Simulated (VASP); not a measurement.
Here is a VASP 6.6.1 calculation.

File POSCAR:

```
BSO
1.0
    3.2862214800     -0.0080228900      0.0232314400
   -0.0080228900      3.1706221000     -0.0584794600
    0.0405923300     -0.1021798500      5.6370994300
B S O
2 2 2
Direct
    0.2451170000      0.2585870000      0.1948640000
    0.7541040000      0.7705460000      0.8353180000
    0.2754940000      0.2529860000      0.6361160000
    0.7566630000      0.7509040000      0.3634940000
    0.7589200000      0.2498360000      0.9951360000
    0.2183630000      0.7540510000      0.0290020000
```

Contents of INCAR.step1:

```
SYSTEM = BSO
PREC     = Accurate       ! precision mode
ENCUT    = 660            ! plane-wave cutoff, eV
ISMEAR   = -1             ! smearing method
SIGMA    = 0.1            ! smearing width, eV
LREAL    = .False.        ! projectors in reciprocal space
LASPH    = .True.         ! aspherical terms in the spheres
NELM     = 120            ! most SCF steps
NBANDS   = 24             ! bands
GGA      = PE             ! functional
ALGO     = Normal         ! electronic algorithm
EDIFF    = 1E-5           ! SCF threshold, eV
LWAVE    = .True.         ! write WAVECAR
LCHARG   = .False.        ! write CHGCAR
GGA_COMPAT= .False.
```

Contents of INCAR.step2:

```
SYSTEM = BSO
PREC     = Accurate       ! precision mode
ENCUT    = 660            ! plane-wave cutoff, eV
EDIFF    = 1E-6           ! SCF threshold, eV
ISMEAR   = -1             ! smearing method
SIGMA    = 0.1            ! smearing width, eV
LREAL    = .False.        ! projectors in reciprocal space
LASPH    = .True.         ! aspherical terms in the spheres
NELM     = 120            ! most SCF steps
ALGO     = Normal         ! electronic algorithm
ISIF     = 2              ! what is computed and relaxed
LWAVE    = .False.        ! write WAVECAR
LCHARG   = .False.        ! write CHGCAR
METAGGA  = R2SCAN         ! meta-GGA
LMIXTAU  = .True.       
NBANDS   = 24             ! bands
ISTART   = 1            
GGA_COMPAT= .False.
```

The input KPOINTS:

```
Automatic mesh
0
Gamma
  6 6 3
  0.5 0 0.5
```

Potentials or basis: VASP PAW PBE potentials, release 64 (B, S, O).

The run is started by

```console
$ cat potpaw_PBE.64/B/POTCAR potpaw_PBE.64/S/POTCAR potpaw_PBE.64/O/POTCAR > POTCAR
$ cp INCAR.step1 INCAR
$ mpirun -np 1 vasp_std > vasp.out
$ cp INCAR.step2 INCAR
$ mpirun -np 1 vasp_std > vasp.out
```

Task: What does it give for the pressure?

Result: -6.0 GPa.

Task: What does it give for the largest force?

Result: 3.720 eV/Å.

Forces on the atoms (eV/Å):
```
B   -0.616  0.134 -3.193
B    0.596  0.681  3.608
S    0.803 -0.436 -1.609
S   -0.269 -0.023  1.790
O   -1.225 -0.749 -1.581
O    0.711  0.394  0.985
```

Caveat: the k points lie up to 0.37 Å⁻¹ apart, too coarse for converged energies and pressures of a metal; the PAW data sets were made with another functional, which shifts forces and pressure a little.

The r2SCAN single point behind this (6 atoms in its input) took 10 min of wall time on one MPI rank of Intel Xeon 8481C. The host was shared with other jobs.
